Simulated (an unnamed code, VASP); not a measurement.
## Hf: VASP beside the unnamed code

```
Hf
1.0
    -1.80500    1.80500    1.80500
     1.80500   -1.80500    1.80500
     1.80500    1.80500   -1.80500
Hf
1
Direct
  0.00000 0.00000 0.00000
```

Alike in both runs: task single point; functional B3LYP; k mesh 5 × 5 × 5; occupations fermi-dirac, width 0.05 eV; no spin polarisation.

```csv
,VASP,unnamed code
version,VASP 6.6.1,unnamed code
potentials or method,"VASP PAW PBE potentials, release 64 (Hf_pv)",unnamed-code PAW
plane-wave cutoff (eV),520,420
valence electrons in the cell,10,26
```

The unnamed code gave:

| Quantity | Value |
| --- | --- |
| gap on the k mesh at the Fermi level (eV) | none |
| pressure (GPa) | -4.3 |

Q: What did VASP give for the same quantities?

A: gap on the k mesh at the Fermi level (eV): none; pressure (GPa): -5.4.

VASP's potentials were made for PBE, not for B3LYP. A gap of «none» marks a metal or a gap that the smearing closes. VASP's potentials hold 10 valence electrons a cell and the unnamed code's 26, so a difference there can come from the potentials and not from the codes.

The k mesh is coarse, so the values compare programs but aren't converged. Spin-orbit coupling is off throughout.

Cost of the runs:

- unnamed code: 6.8 s of wall time on 1 NVIDIA H100 GPU, with 2 threads of an AMD EPYC 7R13 (Zen 3).

Each run was timed once on a shared host, so it is rough. A run may also have computed things that aren't shown. The unnamed code was a development build. These times show the scale of the cost.
